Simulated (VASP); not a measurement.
Wanted: the native input for a VASP 6.6.1 run.

| Property | Result |
| --- | --- |
| Task | single point |
| Functional | PBE |
| Potentials or basis | VASP PAW PBE potentials, release 64 (Si) |
| Cutoff | 520 eV |
| k mesh | 3 × 3 × 3 |
| Occupations | gaussian, width 0.1 eV |
| Spin | no spin polarisation |
| Dipole correction | no |
| Further INCAR settings | LREAL = Auto; ALGO = Normal; EDIFF = 1e-06; NBANDS = 56; ISYM = 0 |

The structure of Si lies in POSCAR:

```
Si
1.0
    7.3204704102      0.2793928473     -0.2112137164
    0.2822387649      7.5157296871     -0.4317783323
   -0.1975046922     -0.4205887244      7.3885721348
Si
20
Direct
    1.0381779308      0.1044996893      0.3530282010
    0.1250308059      0.4682991772      0.7252721862
    0.6587814505      0.9522189127      0.0164335963
    0.8904819119      0.1638902918      0.0749927189
    0.5277016460      0.8664423896      0.2831805704
    0.9660307364      0.9731162212      0.6112574828
    0.2592126721      0.7368335411      0.8626573861
    0.8104808942      0.5201436869      0.6502646453
    0.6241108957      0.2911035009      0.9396897983
    0.4731820683      0.0946421180      0.5256529425
    0.4733505856      0.5744290088      0.0535201467
    0.7396232116      0.2181203090      0.6465817731
    0.3912016447      1.0041132423      0.8064193519
    0.2475303486      0.4195997394      0.1778144677
   -0.0068107314      0.6348543071      0.1980394253
    0.8017624556      0.7376194544      0.4422033563
    0.7648997141      0.6470404850      0.9543804109
    0.2495969552      0.3147129169      0.4594308038
    0.1933524298      0.8611378954      0.1676727843
    0.1566714091      0.2235475231      0.9177919967
```

One way to write it, as run:

INCAR

```
SYSTEM = Si
PREC = Accurate
ENCUT = 520
EDIFF = 1E-6
ISMEAR = 0
SIGMA = 0.1
LREAL = Auto
LASPH = .TRUE.
NELM = 60
ALGO = Normal
ISIF = 2
LWAVE = .FALSE.
LCHARG = .TRUE.
GGA = PE
LELF = .TRUE.
LVHAR = .TRUE.
ISYM = 0
NBANDS = 56
```

KPOINTS

```
Automatic mesh
0
G
  3 3 3
  0 0 0
```

Potentials or basis: VASP PAW PBE potentials, release 64 (Si).

The run is started by

```sh
$ cat potpaw_PBE.64/Si/POTCAR > POTCAR
$ mpirun -np 1 vasp_std > vasp.out
```

It gave:

```json
{
  "Pressure": "-0.1 GPa",
  "Largest force": "0.035 eV/Å",
  "Band gap on the k mesh": "zero (bands 40 and 41 overlap by 0.03 eV)"
}
```

Caveat: the atoms stand as in a frame of molecular dynamics.

It took 4.8 min on 1 thread of Intel(R) Xeon(R) Platinum 8488C (Sapphire Rapids) (shared host), peak memory 0.48 GiB.
